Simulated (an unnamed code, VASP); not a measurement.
## Two plane-wave programs on BaYAuC6N6

```xyz
15
Lattice="0.0000 5.2970 5.2970 5.2970 0.0000 5.2970 5.2970 5.2970 0.0000" Properties=species:S:1:pos:R:3 pbc="T T T"
Ba    7.9455    7.9455    7.9455
Y     5.2970    5.2970    5.2970
C     1.9170    5.2970    5.2970
C     5.2970    5.2970    1.9170
C     5.2970    8.6770    5.2970
C     8.6770    5.2970    5.2970
C     5.2970    5.2970    8.6770
C     5.2970    1.9170    5.2970
Au    0.0000    0.0000    0.0000
N     3.0870    5.2970    5.2970
N     5.2970    5.2970    3.0870
N     5.2970    7.5070    5.2970
N     7.5070    5.2970    5.2970
N     5.2970    5.2970    7.5070
N     5.2970    3.0870    5.2970
```

Alike in both runs: task single point; functional PBE; k mesh 4 × 4 × 4; occupations gaussian, width 0.1 eV; no spin polarisation.

```csv
,VASP,unnamed code
version,VASP 6.6.1,unnamed code
potentials or method,"VASP PAW PBE potentials, release 64 (Ba_sv, Y_sv, C, Au, N)","scalar-relativistic, plane waves, PAW"
plane-wave cutoff (eV),520,420
valence electrons in the cell,86,94
```

The unnamed code gave:

| Property | Result |
| --- | --- |
| gap on the k mesh at the Fermi level (eV) | none |
| pressure (GPa) | 14.6 |
| rms of the force components (eV/Å) | 0.794 |

Task: What did VASP give for the same quantities?

Result: gap on the k mesh at the Fermi level (eV): none; pressure (GPa): 15.1; rms of the force components (eV/Å): 0.731.

Atom by atom the forces differ by 0.168 eV/Å (rms over components). A gap of «none» marks a metal or a gap that the smearing closes. With one functional, cell and mesh, what is left measures potentials, basis and numerics. VASP's potentials hold 86 valence electrons a cell and the unnamed code's 94, so a difference there can come from the potentials and not from the codes.

Spin-orbit coupling is off throughout. Noted on VASP's run: the standard files for N, O and F lose accuracy on very short bonds.

Time and hardware:

- unnamed code: 5.5 s of wall time on 1 thread of an AMD EPYC 9R45 (Zen 5), started by `dft run input.yaml --threads 1 --pin off --max-ram 2560MiB --backend cpu --events-out ev --progress --plain --runs-dir out`.

Each run was timed once on a host shared with other jobs, which can slow it. A time includes anything else that the run computed. The unnamed code was a development build. These times show the scale of the cost.
